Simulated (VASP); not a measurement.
# W8C8Cl in VASP: single point with PBEsol

Aim: the single point of W8C8Cl with PBEsol.

All numbers are computed with VASP 6.6.1; they aren't measurements. Logs are shortened: lines on timing, memory, paths and dates and some standing lists are left out, and cuts for length are marked.

### Step 1. The cell of the first run

The cell holds a slab with vacuum, 17 atoms: a = 5.804 Å, b = 5.662 Å, c = 16.189 Å, α = 90.00°, β = 90.00°, γ = 90.00°.

### Step 2. Single point, PBEsol

Contents of INCAR:

```
SYSTEM = W8C8Cl
ALGO = Normal
EDIFF = 1E-6
ENCUT = 520
GGA = PS
ISIF = 2
ISMEAR = 0
LASPH = .TRUE.
LCHARG = .FALSE.
LREAL = Auto
LWAVE = .FALSE.
NBANDS = 90
NELM = 60
PREC = Accurate
SIGMA = 0.1
```

Contents of KPOINTS:

```
k-points
0
G
  4 4 1
  0 0 0
```

Contents of POSCAR:

```
W8C8Cl
1.0
    5.8040000000      0.0000000000      0.0000000000
    0.0000000000      5.6620000000      0.0000000000
    0.0000000000      0.0000000000     16.1886760000
W C Cl
8 8 1
Direct
    0.0000000000      0.0000000000      0.0617715742
    0.2500000000      0.0000000000      0.2170162649
    0.0000000000      0.5000000000      0.0617715742
    0.2500000000      0.5000000000      0.2170162649
    0.5000000000      0.0000000000      0.0617715742
    0.7500000000      0.0000000000      0.2170162649
    0.5000000000      0.5000000000      0.0617715742
    0.7500000000      0.5000000000      0.2170162649
    0.0000000000      0.2500000000      0.1652679935
    0.2500000000      0.2500000000      0.3205126843
    0.0000000000      0.7500000000      0.1652679935
    0.2500000000      0.7500000000      0.3205126843
    0.5000000000      0.2500000000      0.1652679935
    0.7500000000      0.2500000000      0.3205126843
    0.5000000000      0.7500000000      0.1652679935
    0.7500000000      0.7500000000      0.3205126843
    0.5054646795      0.5211812081      0.3588110603
```

Potentials or basis: VASP PAW PBE potentials, release 64 (W_sv, C, Cl).

Launch:

```console
cat potpaw_PBE.64/W_sv/POTCAR potpaw_PBE.64/C/POTCAR potpaw_PBE.64/Cl/POTCAR > POTCAR
mpirun -np 1 vasp_std > vasp.out
```

OUTCAR:

```text
SYSTEM = W8C8Cl
   EDIFF = 1E-6
   ENCUT = 520
   GGA = PS
   ISIF = 2
   ISMEAR = 0
   LASPH = .TRUE.
   LREAL = Auto
   NELM = 60
   PREC = Accurate

 ion  position               nearest neighbor table
   1  0.000  0.000  0.062-   9 2.19  11 2.19   3 2.83   3 2.83   5 2.90   5 2.90   2 2.90   6 2.90

   2  0.250  0.000  0.217-  10 2.19  12 2.19  11 2.19   9 2.19  13 2.19  15 2.19   4 2.83   4 2.83
                             6 2.90   6 2.90   5 2.90   1 2.90
   3  0.000  0.500  0.062-   9 2.19  11 2.19   1 2.83   1 2.83   7 2.90   7 2.90   4 2.90   8 2.90

   4  0.250  0.500  0.217-  10 2.19  12 2.19  11 2.19   9 2.19  13 2.19  15 2.19  17 2.74   2 2.83
                             2 2.83   8 2.90   8 2.90   3 2.90   7 2.90
   5  0.500  0.000  0.062-  13 2.19  15 2.19   7 2.83   7 2.83   1 2.90   1 2.90   6 2.90   2 2.90

   6  0.750  0.000  0.217-  14 2.19  16 2.19  13 2.19   9 2.19  15 2.19  11 2.19   8 2.83   8 2.83
                             2 2.90   2 2.90   5 2.90   1 2.90
   7  0.500  0.500  0.062-  13 2.19  15 2.19   5 2.83   5 2.83   3 2.90   3 2.90   4 2.90   8 2.90

   8  0.750  0.500  0.217-  14 2.19  16 2.19  13 2.19   9 2.19  15 2.19  11 2.19  17 2.70   6 2.83
                             6 2.83   4 2.90   4 2.90   7 2.90   3 2.90
   9  0.000  0.250  0.165-   1 2.19   3 2.19   2 2.19   4 2.19   6 2.19   8 2.19
  10  0.250  0.250  0.321-   2 2.19   4 2.19  17 2.22
  11  0.000  0.750  0.165-   1 2.19   3 2.19   2 2.19   4 2.19   6 2.19   8 2.19
  12  0.250  0.750  0.321-  17 2.06   4 2.19   2 2.19
  13  0.500  0.250  0.165-   5 2.19   7 2.19   2 2.19   6 2.19   4 2.19   8 2.19
  14  0.750  0.250  0.321-  17 2.18   8 2.19   6 2.19
  15  0.500  0.750  0.165-   5 2.19   7 2.19   2 2.19   6 2.19   4 2.19   8 2.19
  16  0.750  0.750  0.321-  17 2.02   8 2.19   6 2.19
  17  0.505  0.521  0.359-  16 2.02  12 2.06  14 2.18  10 2.22   8 2.70   4 2.74

  LATTYP: Found a simple orthorhombic cell.
 ALAT       =     5.6620000000
 B/A-ratio  =     1.0250794772
 C/A-ratio  =     2.8591797951

  Lattice vectors:

 A1 = (   0.0000000000,  -5.6620000000,   0.0000000000)
 A2 = (   5.8040000000,   0.0000000000,   0.0000000000)
 A3 = (   0.0000000000,   0.0000000000,  16.1886760000)

Analysis of symmetry for initial positions (statically):
=====================================================================
 Subroutine PRICEL returns:
 Original cell was already a primitive cell.

 Routine SETGRP: Setting up the symmetry group for a
 simple orthorhombic supercell.

 Subroutine GETGRP returns: Found  1 space group operations
 (whereof  1 operations were pure point group operations)
 out of a pool of  8 trial point group operations.

The static configuration has the point symmetry C_1 .

Analysis of symmetry for dynamics (positions and initial velocities):
=====================================================================
 Subroutine PRICEL returns:
 Original cell was already a primitive cell.

 Routine SETGRP: Setting up the symmetry group for a
 simple orthorhombic supercell.

 Subroutine GETGRP returns: Found  1 space group operations
 (whereof  1 operations were pure point group operations)
 out of a pool of  8 trial point group operations.

The dynamic configuration has the point symmetry C_1 .

 Subroutine INISYM returns: Found  1 space group operations
 (whereof  1 operations are pure point group operations),
 and found     1 'primitive' translations

----------------------------------------------------------------------------------------

                                     Primitive cell

  volume of cell :     531.9963

  direct lattice vectors                    reciprocal lattice vectors
     5.804000000  0.000000000  0.000000000     0.172294969  0.000000000  0.000000000
     0.000000000  5.662000000  0.000000000     0.000000000  0.176616037  0.000000000
     0.000000000  0.000000000 16.188676000     0.000000000  0.000000000  0.061771574

  length of vectors
     5.804000000  5.662000000 16.188676000     0.172294969  0.176616037  0.061771574

  position of ions in fractional coordinates (direct lattice)
     0.000000000  0.000000000  0.061771574
     0.250000000  0.000000000  0.217016265
     0.000000000  0.500000000  0.061771574
     0.250000000  0.500000000  0.217016265
     0.500000000  0.000000000  0.061771574
     0.750000000  0.000000000  0.217016265
[... 9 lines left out ...]
     0.750000000  0.750000000  0.320512684
     0.505464680  0.521181208  0.358811060

  ion indices of the primitive-cell ions
   primitive index   ion index
                 1           1
                 2           2
                 3           3
                 4           4
                 5           5
                 6           6
[... 9 lines left out ...]
                16          16
                17          17

----------------------------------------------------------------------------------------

 KPOINTS: k-points

Automatic generation of k-mesh.
 Grid dimensions read from file:
 generate k-points for:    4    4    1

 Generating k-lattice:

  Cartesian coordinates                     Fractional coordinates (reciprocal lattice)
     0.043073742  0.000000000  0.000000000     0.250000000  0.000000000  0.000000000
     0.000000000  0.044154009  0.000000000     0.000000000  0.250000000  0.000000000
     0.000000000  0.000000000  0.061771574     0.000000000  0.000000000  1.000000000

  Length of vectors
     0.043073742  0.044154009  0.061771574

  Shift w.r.t. Gamma in fractional coordinates (k-lattice)
     0.000000000  0.000000000  0.000000000

 Subroutine IBZKPT returns following result:
 ===========================================

 Found     10 irreducible k-points:

 Following reciprocal coordinates:
            Coordinates               Weight
  0.000000  0.000000  0.000000      1.000000
  0.250000  0.000000  0.000000      2.000000
  0.500000  0.000000  0.000000      1.000000
  0.000000  0.250000  0.000000      2.000000
  0.250000  0.250000  0.000000      2.000000
 -0.250000  0.250000  0.000000      2.000000
  0.500000  0.250000  0.000000      2.000000
  0.000000  0.500000  0.000000      1.000000
  0.250000  0.500000  0.000000      2.000000
  0.500000  0.500000  0.000000      1.000000
   k-points           NKPTS =     10   k-points in BZ     NKDIM =     10   number of bands    NBANDS=     90
   number of dos      NEDOS =    301   number of ions     NIONS =     17
   total plane-waves  NPLWV = 241920
   dimension x,y,z NGX =    48 NGY =   42 NGZ =  120
   dimension x,y,z NGXF=    96 NGYF=   84 NGZF=  240
   ions per type =               8   8   1
   NGX,Y,Z   is equivalent  to a cutoff of  13.75, 12.33, 12.32 a.u.
   NGXF,Y,Z  is equivalent  to a cutoff of  27.50, 24.66, 24.65 a.u.
 SYSTEM =  W8C8Cl
   PREC   = accura    normal or accurate (medium, high low for compatibility)
   ISTART =      0    job   : 0-new  1-cont  2-samecut
   ICHARG =      2    charge: 1-file 2-atom 10-const
   ISPIN  =      1    spin polarized calculation?
   LNONCOLLINEAR =      F non collinear calculations
   LSORBIT =      F    spin-orbit coupling
   LASPH  =      T    aspherical Exc in radial PAW
   ENCUT  =  520.0 eV  38.22 Ry    6.18 a.u.  10.79 10.53 30.10*2*pi/ulx,y,z
   NELM   =     60;   NELMIN=  2; NELMDL= -5     # of ELM steps
   EDIFF  = 0.1E-05   stopping-criterion for ELM
   LREAL  =      T    real-space projection
   EDIFFG = 0.1E-04   stopping-criterion for IOM
   NSW    =      0    number of steps for IOM
   IBRION =     -1    ionic relax: 0-MD 1-quasi-New 2-CG
   NFREE  =      0    steps in history (QN), initial steepest desc. (CG)
   ISIF   =      2    stress and relaxation
   ISYM   =      2    0-nonsym 1-usesym 2-fastsym
   POTIM  = 0.5000    time-step for ionic-motion
   TEBEG  =    0.0;   TEEND  =   0.0 temperature during run
   PSTRESS=    0.0 pullay stress
   NELECT =     151.0000    total number of electrons
   NUPDOWN=      -1.0000    fix difference up-down
   EMIN   =  10.00;   EMAX   =-10.00  energy-range for DOS
   EFERMI =   0.00;   METHOD = LEGACY
   ISMEAR =     0;   SIGMA  =   0.10  broadening in eV -4-tet -1-fermi 0-gaus
   EFERMI_NEDOS =   21; number of points for ismear=-14 and -15
   IALGO  =     38    algorithm
   IMIX   =      4    mixing-type and parameters
     AMIX     =   0.40;   BMIX     =  1.00
     AMIX_MAG =   1.60;   BMIX_MAG =  1.00
  volume/ion in A,a.u.               =      31.29       211.18
  Fermi-wavevector in a.u.,A,eV,Ry     =   1.075881  2.033120 15.749018  1.157520
  Thomas-Fermi vector in A             =   2.211750
   LORBIT       =      0    0 simple, 1 ext, 2 COOP (PROOUT), +10 PAW based schemes
   GGA     = PS    functional components
   LHFCALC =     F    Hartree Fock is set to
   AEXX    =    0.0000 exact exchange contribution
   IVDW    =     0    specifies the selected vdW correction
   LEPSILON=     F    determine dielectric tensor
   LRPA    =     F    only Hartree local field effects (RPA)
 non-spin polarized calculation
 Gauss-broadening in eV      SIGMA  =   0.10
  energy-cutoff  :      520.00
  volume of cell :      532.00
 maximum number of plane-waves:     14354
 NGX is ok and might be reduce to    48

 number of electron     150.9999996 magnetization

 Free energy of the ion-electron system (eV)
  ---------------------------------------------------
  ext. energy  EPLUGINS =         0.00000000
  ---------------------------------------------------
  free energy    TOTEN  =      -161.95951034 eV

  energy without entropy =     -161.87896774  energy(sigma->0) =     -161.91923904

 E-fermi :   0.3539     XC(G=0):  -6.1255

 val. band max:        0.3356853595   @ k =   0.0000   0.2500   0.0000
 cond. band min:       0.3594184905   @ k =   0.0000   0.0000   0.0000
 fundamental gap:      0.0237331309
 Fermi energy:         0.3538991290

 k-point     1 :       0.0000    0.0000    0.0000
  band No.  band energies     occupation
      1     -73.8689      2.00000
      2     -73.8409      2.00000
      3     -73.8145      2.00000
      4     -73.7747      2.00000
      5     -73.7659      2.00000
      6     -73.7305      2.00000
[... 889 lines left out ...]
     86       1.4751      0.00000
     87       1.5588      0.00000
 [bands above 87 left out]

------------------------ aborting loop because EDIFF is reached ----------------------------------------

  FORCE on cell =-STRESS in cart. coord.  units (eV):
  Direction    XX          YY          ZZ          XY          YZ          ZX
  --------------------------------------------------------------------------------------
  -------------------------------------------------------------------------------------
  Total      -20.4448321    -25.2611154    -23.4242941     -0.0092432     -0.0329457      0.1547021
  in kB      -61.5723217    -76.0771973    -70.5453667     -0.0278372     -0.0992205      0.4659058
  external PRESSURE =     -69.3982952 kB  Pullay stress =       0.0000000 kB

 VOLUME and BASIS-vectors are now :
 -----------------------------------------------------------------------------
  energy-cutoff  :      520.00
  volume of cell :      532.00
      direct lattice vectors                 reciprocal lattice vectors
     5.804000000  0.000000000  0.000000000     0.172294969  0.000000000  0.000000000
     0.000000000  5.662000000  0.000000000     0.000000000  0.176616037  0.000000000
     0.000000000  0.000000000 16.188676000     0.000000000  0.000000000  0.061771574

 POSITION                                       TOTAL-FORCE (eV/Angst)
 -----------------------------------------------------------------------------------
      0.00000      0.00000      1.00000        -0.002117      0.054595      0.737412
      1.45100      0.00000      3.51321         0.138696      0.298699      2.561951
      0.00000      2.83100      1.00000        -0.013095     -0.001772      1.969588
      1.45100      2.83100      3.51321        -0.009993     -0.085570      1.115662
      2.90200      0.00000      1.00000         0.013178     -0.029076      1.579712
      4.35300      0.00000      3.51321        -0.206277      0.311188      2.575420
[... 9 lines left out ...]
      4.35300      4.24650      5.18868        -0.221282     -0.608610     -1.617034
      2.93372      2.95093      5.80868         0.033564      0.614667     -1.451757
 -----------------------------------------------------------------------------------
    total drift:                                0.000750      0.000956     -0.000565

  FREE ENERGIE OF THE ION-ELECTRON SYSTEM (eV)
  ---------------------------------------------------
  free  energy   TOTEN  =      -161.9595103435 eV

  energy  without entropy=     -161.8789677417  energy(sigma->0) =     -161.91923904
```

It took 21 min on 1 thread of Intel Xeon Platinum 8259CL at 2.50GHz (Skylake/Cascade Lake), shared host; peak memory 0.7 GiB.

Results:

```yaml
Free_energy: -161.9595 eV
Largest_force: 2.602 eV/Å
Band_gap_on_the_k_mesh: zero (an odd number of electrons rules out a gap without spin polarisation)
```

Forces in eV/Å, atoms in the order of the input:
```
W   -0.002  0.055  0.737
W    0.139  0.299  2.562
W   -0.013 -0.002  1.970
W   -0.010 -0.086  1.116
W    0.013 -0.029  1.580
W   -0.206  0.311  2.575
W    0.006 -0.048  0.179
W    0.026 -0.078  1.079
C   -0.002 -0.096 -1.063
C   -0.098  0.041 -1.865
C    0.002  0.032 -0.816
C    0.217 -0.489 -1.669
C   -0.011  0.177 -0.834
C    0.142  0.114 -1.784
C   -0.016 -0.205 -0.698
C   -0.221 -0.609 -1.617
Cl   0.034  0.615 -1.452
```

Caveat: there is no dipole correction, which matters where the two faces differ; the PAW data sets were made with another functional, which shifts forces and pressure a little; spin-orbit coupling is left out, which moves the levels of the heavy elements; an odd number of electrons without spin polarisation forces a metal; a magnetic or distorted state may lie lower.

The gap in the log of VASP goes by the Fermi energy; the results here count the filled bands.